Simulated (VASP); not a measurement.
# HfPb3S2 (an interface model) in VASP: a series of runs

The runs below take HfPb3S2 (an interface model) through single point, with revPBE+D3(BJ).

All numbers are computed with VASP 6.6.1; they aren't measurements. Logs are shortened: lines on timing, memory, paths and dates and some standing lists are left out, and cuts for length are marked.

### Step 1. The cell of the first run

The cell holds layers of an interface, 6 atoms: a = 3.610 Å, b = 3.610 Å, c = 25.480 Å, α = 90.00°, β = 90.00°, γ = 120.00°.

### Step 2. Single point, revPBE+D3(BJ)

INCAR reads:

```
SYSTEM = HfPb3S2
PREC = Accurate ; ENCUT = 400
EDIFF = 1E-6 ; ISMEAR = 1
SIGMA = 0.1 ; LREAL = .FALSE.
LASPH = .TRUE. ; NELM = 120
ALGO = Normal ; ISIF = 2
LWAVE = .FALSE. ; LCHARG = .FALSE.
LDIPOL = .TRUE. ; IDIPOL = 3
DIPOL = 0.5 0.5 0.521 ; GGA = RE
IVDW = 12 ; NBANDS = 41
GGA_COMPAT = .FALSE. ; NELMDL = -8
```

KPOINTS reads:

```
Automatic mesh
0
G
  8 8 1
  0 0 0
```

POSCAR reads:

```
HfPb3S2
1.0
    3.6095193855      0.0000000000      0.0000000000
   -1.8047596928      3.1259354833      0.0000000000
    0.0000000000      0.0000000000     25.4795301780
Pb S Hf
3 2 1
Direct
    0.0000000000      0.0000000000      0.2747303404
    0.6666666667      0.3333333333      0.3863064766
    0.3333333333      0.6666666667      0.4924129612
    0.6666666667      0.3333333333      0.5983417784
    1.0000000000      0.0000000000      0.7143297310
    0.3333333333      0.6666666667      0.6576905843
```

Potentials or basis: VASP PAW PBE potentials, release 64 (Pb_d, S, Hf_pv).

Launch:

```bash
$ cat potpaw_PBE.64/Pb_d/POTCAR potpaw_PBE.64/S/POTCAR potpaw_PBE.64/Hf_pv/POTCAR > POTCAR
$ mpirun -np 1 vasp_std > vasp.out
```

OUTCAR:

```text
SYSTEM = HfPb3S2
   PREC = Accurate
   ENCUT = 400
   EDIFF = 1E-6
   ISMEAR = 1
   LREAL = .FALSE.
   LASPH = .TRUE.
   NELM = 120
   ISIF = 2
   GGA = RE
   IVDW = 12
   NELMDL = -8
 IVDW          = 12

 ion  position               nearest neighbor table
   1  0.000  0.000  0.275-   2 3.52   2 3.52   2 3.52
   2  0.667  0.333  0.386-   3 3.41   3 3.41   3 3.41   1 3.52   1 3.52   1 3.52
   3  0.333  0.667  0.492-   4 3.41   4 3.41   4 3.41   2 3.41   2 3.41   2 3.41
   4  0.667  0.333  0.598-   6 2.57   6 2.57   6 2.57   3 3.41   3 3.41   3 3.41
   5  0.000  0.000  0.714-   6 2.53   6 2.53   6 2.53
   6  0.333  0.667  0.658-   5 2.53   5 2.53   5 2.53   4 2.57   4 2.57   4 2.57

  LATTYP: Found a hexagonal cell.
 ALAT       =     3.6095193855
 C/A-ratio  =     7.0589813925

  Lattice vectors:

 A1 = (   3.6095193855,   0.0000000000,   0.0000000000)
 A2 = (  -1.8047596928,   3.1259354833,   0.0000000000)
 A3 = (   0.0000000000,   0.0000000000,  25.4795301780)

Analysis of symmetry for initial positions (statically):
=====================================================================
 Subroutine PRICEL returns:
 Original cell was already a primitive cell.

 Routine SETGRP: Setting up the symmetry group for a
 hexagonal supercell.

 Subroutine GETGRP returns: Found  6 space group operations
 (whereof  6 operations were pure point group operations)
 out of a pool of 24 trial point group operations.

The static configuration has the point symmetry C_3v.

Analysis of symmetry for dynamics (positions and initial velocities):
=====================================================================
 Subroutine PRICEL returns:
 Original cell was already a primitive cell.

 Routine SETGRP: Setting up the symmetry group for a
 hexagonal supercell.

 Subroutine GETGRP returns: Found  6 space group operations
 (whereof  6 operations were pure point group operations)
 out of a pool of 24 trial point group operations.

The dynamic configuration has the point symmetry C_3v.

 Subroutine INISYM returns: Found  6 space group operations
 (whereof  6 operations are pure point group operations),
 and found     1 'primitive' translations

----------------------------------------------------------------------------------------

                                     Primitive cell

  volume of cell :     287.4887

  direct lattice vectors                    reciprocal lattice vectors
     3.609519386  0.000000000  0.000000000     0.277045194  0.159952118  0.000000000
    -1.804759693  3.125935483  0.000000000     0.000000000  0.319904235  0.000000000
     0.000000000  0.000000000 25.479530178     0.000000000  0.000000000  0.039247191

  length of vectors
     3.609519386  3.609519386 25.479530178     0.319904235  0.319904235  0.039247191

  position of ions in fractional coordinates (direct lattice)
     0.000000000  0.000000000  0.274730340
     0.666666667  0.333333333  0.386306477
     0.333333333  0.666666667  0.492412961
     0.666666667  0.333333333  0.598341778
     0.000000000  0.000000000  0.714329731
     0.333333333  0.666666667  0.657690584

  ion indices of the primitive-cell ions
   primitive index   ion index
                 1           1
                 2           2
                 3           3
                 4           4
                 5           5
                 6           6

----------------------------------------------------------------------------------------

 KPOINTS: Automatic mesh

Automatic generation of k-mesh.
 Grid dimensions read from file:
 generate k-points for:    8    8    1

 Generating k-lattice:

  Cartesian coordinates                     Fractional coordinates (reciprocal lattice)
     0.034630649  0.019994015  0.000000000     0.125000000  0.000000000  0.000000000
     0.000000000  0.039988029  0.000000000     0.000000000  0.125000000  0.000000000
     0.000000000  0.000000000  0.039247191     0.000000000  0.000000000  1.000000000

  Length of vectors
     0.039988029  0.039988029  0.039247191

  Shift w.r.t. Gamma in fractional coordinates (k-lattice)
     0.000000000  0.000000000  0.000000000

 Subroutine IBZKPT returns following result:
 ===========================================

 Found     10 irreducible k-points:

 Following reciprocal coordinates:
            Coordinates               Weight
  0.000000  0.000000  0.000000      1.000000
  0.125000  0.000000  0.000000      6.000000
  0.250000  0.000000  0.000000      6.000000
  0.375000  0.000000  0.000000      6.000000
  0.500000  0.000000  0.000000      3.000000
  0.125000  0.125000  0.000000      6.000000
  0.250000  0.125000  0.000000     12.000000
  0.375000  0.125000  0.000000     12.000000
  0.250000  0.250000  0.000000      6.000000
  0.375000  0.250000  0.000000      6.000000
   k-points           NKPTS =     10   k-points in BZ     NKDIM =     10   number of bands    NBANDS=     41
   number of dos      NEDOS =    301   number of ions     NIONS =      6
   total plane-waves  NPLWV =  96768
   dimension x,y,z NGX =    24 NGY =   24 NGZ =  168
   dimension x,y,z NGXF=    48 NGYF=   48 NGZF=  336
   ions per type =               3   2   1
   NGX,Y,Z   is equivalent  to a cutoff of  11.05, 11.05, 10.96 a.u.
   NGXF,Y,Z  is equivalent  to a cutoff of  22.11, 22.11, 21.92 a.u.
 SYSTEM =  HfPb3S2
   PREC   = accura    normal or accurate (medium, high low for compatibility)
   ISTART =      0    job   : 0-new  1-cont  2-samecut
   ICHARG =      2    charge: 1-file 2-atom 10-const
   ISPIN  =      1    spin polarized calculation?
   LNONCOLLINEAR =      F non collinear calculations
   LSORBIT =      F    spin-orbit coupling
   LASPH  =      T    aspherical Exc in radial PAW
   ENCUT  =  400.0 eV  29.40 Ry    5.42 a.u.   5.89  5.89 41.55*2*pi/ulx,y,z
   NELM   =    120;   NELMIN=  2; NELMDL= -8     # of ELM steps
   EDIFF  = 0.1E-05   stopping-criterion for ELM
   LREAL  =      F    real-space projection
   EDIFFG = 0.1E-04   stopping-criterion for IOM
   NSW    =      0    number of steps for IOM
   IBRION =     -1    ionic relax: 0-MD 1-quasi-New 2-CG
   NFREE  =      0    steps in history (QN), initial steepest desc. (CG)
   ISIF   =      2    stress and relaxation
   ISYM   =      2    0-nonsym 1-usesym 2-fastsym
   POTIM  = 0.5000    time-step for ionic-motion
   TEBEG  =    0.0;   TEEND  =   0.0 temperature during run
   PSTRESS=    0.0 pullay stress
   NELECT =      64.0000    total number of electrons
   NUPDOWN=      -1.0000    fix difference up-down
   EMIN   =  10.00;   EMAX   =-10.00  energy-range for DOS
   EFERMI =   0.00;   METHOD = LEGACY
   ISMEAR =     1;   SIGMA  =   0.10  broadening in eV -4-tet -1-fermi 0-gaus
   EFERMI_NEDOS =   21; number of points for ismear=-14 and -15
   IALGO  =     38    algorithm
   IMIX   =      4    mixing-type and parameters
     AMIX     =   0.40;   BMIX     =  1.00
     AMIX_MAG =   1.60;   BMIX_MAG =  1.00
  volume/ion in A,a.u.               =      47.91       323.34
  Fermi-wavevector in a.u.,A,eV,Ry     =   0.992189  1.874966 13.394115  0.984440
  Thomas-Fermi vector in A             =   2.123984
   LORBIT       =      0    0 simple, 1 ext, 2 COOP (PROOUT), +10 PAW based schemes
   GGA     = RE    functional components
   LHFCALC =     F    Hartree Fock is set to
   AEXX    =    0.0000 exact exchange contribution
   IVDW    =    12    specifies the selected vdW correction
   LEPSILON=     F    determine dielectric tensor
   LRPA    =     F    only Hartree local field effects (RPA)
 non-spin polarized calculation
 Methfessel and Paxton  Order N= 1 SIGMA  =   0.10
  energy-cutoff  :      400.00
  volume of cell :      287.49
 maximum number of plane-waves:      5258
 NGX is ok and might be reduce to    24
   NGX = 11   NGY = 11   NGZ = 83

 dipolmoment           0.000000      0.000000     -1.484519 electrons x Angstroem

 number of electron      63.9999976 magnetization

 dipolmoment           0.000000      0.000000      0.104021 electrons x Angstroem

 Free energy of the ion-electron system (eV)
  ---------------------------------------------------
  ext. energy  EPLUGINS =         0.00000000
  ---------------------------------------------------
  free energy    TOTEN  =       -31.43833220 eV

  energy without entropy =      -31.43472963  energy(sigma->0) =      -31.43713135

 E-fermi :   1.5534     XC(G=0):  -5.9573

 val. band max:        1.3978201558   @ k =   0.5000   0.0000   0.0000
 cond. band min:       1.5637171116   @ k =   0.2500   0.1250   0.0000
 fundamental gap:      0.1658969557
 Fermi energy:         1.5533859979

 k-point     1 :       0.0000    0.0000    0.0000
  band No.  band energies     occupation
      1     -30.2689      2.00000
      2     -30.1746      2.00000
      3     -30.1746      2.00000
      4     -15.7985      2.00000
      5     -15.7235      2.00000
      6     -15.7235      2.00000
[... 33 lines left out ...]
     40       6.2981      0.00000
     41       6.5387      0.00000

 k-point     2 :       0.1250    0.0000    0.0000
  band No.  band energies     occupation
      1     -30.2630      2.00000
      2     -30.2046      2.00000
      3     -30.1814      2.00000
      4     -15.7885      2.00000
      5     -15.7280      2.00000
      6     -15.7025      2.00000
[... 33 lines left out ...]
     40       5.8617      0.00000
     41       5.9753      0.00000

 k-point     3 :       0.2500    0.0000    0.0000
  band No.  band energies     occupation
      1     -30.2767      2.00000
      2     -30.2484      2.00000
      3     -30.1976      2.00000
      4     -15.7920      2.00000
      5     -15.7365      2.00000
      6     -15.7024      2.00000
[... 33 lines left out ...]
     40       5.5869      0.00000
     41       5.7159      0.00000

 k-point     4 :       0.3750    0.0000    0.0000
  band No.  band energies     occupation
      1     -30.3468      2.00000
      2     -30.2343      2.00000
      3     -30.2138      2.00000
      4     -15.8139      2.00000
      5     -15.7650      2.00000
      6     -15.7052      2.00000
[... 33 lines left out ...]
     40       5.1641      0.00000
     41       6.0917      0.00000

 k-point     5 :       0.5000    0.0000    0.0000
  band No.  band energies     occupation
      1     -30.3756      2.00000
      2     -30.2284      2.00000
      3     -30.2205      2.00000
      4     -15.8244      2.00000
      5     -15.7783      2.00000
      6     -15.7100      2.00000
[... 33 lines left out ...]
     40       4.9377      0.00000
     41       5.9999      0.00000

 k-point     6 :       0.1250    0.1250    0.0000
  band No.  band energies     occupation
      1     -30.2535      2.00000
      2     -30.2517      2.00000
      3     -30.1962      2.00000
      4     -15.7762      2.00000
      5     -15.7348      2.00000
      6     -15.7133      2.00000
[... 33 lines left out ...]
     40       5.3539      0.00000
     41       5.6389      0.00000

 k-point     7 :       0.2500    0.1250    0.0000
  band No.  band energies     occupation
      1     -30.3156      2.00000
      2     -30.2391      2.00000
      3     -30.2195      2.00000
      4     -15.7827      2.00000
      5     -15.7471      2.00000
      6     -15.7176      2.00000
[... 33 lines left out ...]
     40       5.1095      0.00000
     41       5.5065      0.00000

 k-point     8 :       0.3750    0.1250    0.0000
  band No.  band energies     occupation
      1     -30.3596      2.00000
      2     -30.2371      2.00000
      3     -30.2283      2.00000
      4     -15.7992      2.00000
      5     -15.7661      2.00000
      6     -15.7191      2.00000
[... 33 lines left out ...]
     40       4.7864      0.00000
     41       5.3370      0.00000

 k-point     9 :       0.2500    0.2500    0.0000
  band No.  band energies     occupation
      1     -30.3372      2.00000
      2     -30.2600      2.00000
      3     -30.2283      2.00000
      4     -15.7698      2.00000
      5     -15.7484      2.00000
      6     -15.7210      2.00000
[... 33 lines left out ...]
     40       4.6277      0.00000
     41       5.4388      0.00000

 k-point    10 :       0.3750    0.2500    0.0000
  band No.  band energies     occupation
      1     -30.3385      2.00000
      2     -30.2838      2.00000
      3     -30.2245      2.00000
      4     -15.7731      2.00000
      5     -15.7473      2.00000
      6     -15.7272      2.00000
[... 33 lines left out ...]
     40       4.3752      0.00000
     41       5.0532      0.00000

------------------------ aborting loop because EDIFF is reached ----------------------------------------

 vacuum level on the upper side and lower side of the slab       (xc-potential included)         0.418        -1.174

 Edisp (eV)   -3.53751

 E8    (eV) :    -2.5846

  FORCE on cell =-STRESS in cart. coord.  units (eV):
  Direction    XX          YY          ZZ          XY          YZ          ZX
  --------------------------------------------------------------------------------------
  -------------------------------------------------------------------------------------
  Total      -1.38144    -1.38144    -0.23268     0.00000     0.00000     0.00000
  in kB      -7.69880    -7.69880    -1.29675     0.00000     0.00000     0.00000
  external pressure =       -5.56 kB  Pullay stress =        0.00 kB

 VOLUME and BASIS-vectors are now :
 -----------------------------------------------------------------------------
  energy-cutoff  :      400.00
  volume of cell :      287.49
      direct lattice vectors                 reciprocal lattice vectors
     3.609519386  0.000000000  0.000000000     0.277045194  0.159952118  0.000000000
    -1.804759693  3.125935483  0.000000000     0.000000000  0.319904235  0.000000000
     0.000000000  0.000000000 25.479530178     0.000000000  0.000000000  0.039247191

 POSITION                                       TOTAL-FORCE (eV/Angst)
 -----------------------------------------------------------------------------------
      0.00000      0.00000      7.00000         0.000000      0.000000     -0.014038
      1.80476      1.04198      9.84291        -0.000000      0.000000      0.011415
     -0.00000      2.08396     12.54645         0.000000     -0.000000      0.008934
      1.80476      1.04198     15.24547         0.000000      0.000000      0.036324
      0.00000      0.00000     18.20079        -0.000000     -0.000000     -0.062276
     -0.00000      2.08396     16.75765        -0.000000      0.000000      0.019640
 -----------------------------------------------------------------------------------
    total drift:                                0.000000      0.000000      0.000292

  FREE ENERGIE OF THE ION-ELECTRON SYSTEM (eV)
  ---------------------------------------------------
  free  energy   TOTEN  =       -34.9758373777 eV

  energy  without entropy=      -34.9722348115  energy(sigma->0) =      -34.97463652

 vacuum level on the upper side and lower side of the slab         6.190         4.542
```

It took 4.1 min on 1 thread of Intel Xeon 8481C, shared host; peak memory 0.33 GiB.

Results:

* Free energy: -34.9758 eV
* Largest force: 0.062 eV/Å
* Band gap on the k mesh: zero (bands 32 and 33 overlap by 1.75 eV)
* Dispersion energy per atom: -0.590 eV

Forces in eV/Å, atoms in the order of the input:
```
Pb   0.000  0.000 -0.014
Pb   0.000  0.000  0.011
Pb   0.000  0.000  0.009
S    0.000  0.000  0.036
S    0.000  0.000 -0.062
Hf   0.000  0.000  0.020
```

Caveat: the PAW data sets were made with another functional, which shifts forces and pressure a little; spin-orbit coupling is left out, which moves the levels of the heavy elements.

### Step 3. Single point, revPBE+D3(BJ)

INCAR reads:

```
SYSTEM = HfPb3S2
PREC     = Accurate       ! precision mode
ENCUT    = 400            ! plane-wave cutoff, eV
EDIFF    = 1E-6           ! SCF threshold, eV
ISMEAR   = 1              ! smearing method
SIGMA    = 0.1            ! smearing width, eV
LREAL    = .False.        ! projectors in reciprocal space
LASPH    = .True.         ! aspherical terms in the spheres
NELM     = 120            ! most SCF steps
ALGO     = Normal         ! electronic algorithm
ISIF     = 2              ! what is computed and relaxed
LWAVE    = .False.        ! write WAVECAR
LCHARG   = .False.        ! write CHGCAR
LDIPOL   = .True.       
IDIPOL   = 3            
DIPOL    = 0.5 0.5 0.520
GGA      = RE             ! functional
IVDW     = 12             ! dispersion correction
NBANDS   = 41             ! bands
GGA_COMPAT= .False.      
NELMDL   = -8
```

KPOINTS reads:

```
Automatic mesh
0
Gamma
  12 12 1
  0 0 0
```

POSCAR reads:

```
HfPb3S2
1.0
    3.6095193855      0.0000000000      0.0000000000
   -1.8047596928      3.1259354833      0.0000000000
    0.0000000000      0.0000000000     25.4795301780
Pb S Hf
3 2 1
Direct
    0.0000000000      0.0000000000      0.2747303404
    0.6666666667      0.3333333333      0.3863387836
    0.3333333333      0.6666666667      0.4909814758
    0.6666666667      0.3333333333      0.5974471236
    1.0000000000      0.0000000000      0.7133952751
    0.3333333333      0.6666666667      0.6567728741
```

Potentials or basis: VASP PAW PBE potentials, release 64 (Pb_d, S, Hf_pv).

Launch:

```bash
$ cat potpaw_PBE.64/Pb_d/POTCAR potpaw_PBE.64/S/POTCAR potpaw_PBE.64/Hf_pv/POTCAR > POTCAR
$ mpirun -np 1 vasp_std > vasp.out
```

Run time: 7.4 min. Hardware: 1 thread of Intel Xeon 8481C, shared host; peak memory 0.38 GiB.

The run converged. Its results:

- Free energy: -34.9428 eV
- Largest force: 0.064 eV/Å
- Band gap on the k mesh: zero (bands 32 and 33 overlap by 1.86 eV)
- Dispersion energy per atom: -0.590 eV

Forces in eV/Å, atoms in the order of the input:
```
Pb   0.000  0.000  0.002
Pb   0.000  0.000 -0.003
Pb   0.000  0.000 -0.002
S    0.000  0.000  0.064
S    0.000  0.000 -0.061
Hf   0.000  0.000  0.000
```

Levels at points of the mesh, in eV from the Fermi level:
```tsv
k point	band 29	band 30	band 31	band 32	band 33	band 34	band 35	band 36
(0.00, 0.00, 0.00)	-1.45	-1.45	0.52	0.87	0.87	1.46	3.05	4.02
(0.50, 0.00, 0.00)	-3.00	-2.46	-2.30	-1.86	-0.14	1.23	1.56	2.02
```

Caveat: the PAW data sets were made with another functional, which shifts forces and pressure a little; spin-orbit coupling is left out, which moves the levels of the heavy elements.

The gap in the log of VASP goes by the Fermi energy; the results here count the filled bands.